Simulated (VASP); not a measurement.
A run of VASP 6.6.1:

Contents of POSCAR:

```
SnSe
1.0
   11.9969331196      0.0000000000      0.0000000000
    0.0000000000      4.1337732477      0.0000000000
    0.0000000000      0.0000000000      4.8359311060
Sn Se
4 4
Direct
    0.1247406344      0.2500000000      0.1322403718
    0.3752593656      0.7500000000      0.6322403718
    0.6247406344      0.2500000000      0.3677596282
    0.8752593656      0.7500000000      0.8677596282
    0.3495043006      0.2500000000      0.0097129847
    0.1504956994      0.7500000000      0.5097129847
    0.8495043006      0.2500000000      0.4902870153
    0.6504956994      0.7500000000      0.9902870153
```

The input INCAR.step1:

```
  PREC = Accurate
  ENCUT = 520
  ISMEAR = 0
  SIGMA = 0.02
  LREAL = False
  LASPH = True
  NELM = 60
  NBANDS = 50
  GGA = PE
  ALGO = Normal
  EDIFF = 1E-4
  LWAVE = True
  LCHARG = False
```

The input INCAR.step2:

```
  PREC = Accurate
  ENCUT = 520
  EDIFF = 1E-6
  ISMEAR = 0
  SIGMA = 0.02
  LREAL = False
  LASPH = True
  NELM = 60
  ALGO = Normal
  ISIF = 2
  LWAVE = False
  LCHARG = False
  METAGGA = R2SCAN
  LMIXTAU = True
  NBANDS = 50
  ISTART = 1
```

The input KPOINTS:

```
regular mesh
0
Gamma
  4 6 6
```

Potentials or basis: VASP PAW PBE potentials, release 64 (Sn_d, Se).

Launch:

```console
$ cat potpaw_PBE.64/Sn_d/POTCAR potpaw_PBE.64/Se/POTCAR > POTCAR
$ cp INCAR.step1 INCAR
$ mpirun -np 1 vasp_std > vasp.out
$ cp INCAR.step2 INCAR
$ mpirun -np 1 vasp_std > vasp.out
```

Hardware: 1 thread of Oxide Virtual Turin-like Processor, with other jobs on the host.

Estimate the wall time of this run.

Wall time 27 min on 1 thread of Oxide Virtual Turin-like Processor, with other jobs on the host, peak memory 0.6 GiB. Counts: k points 48.
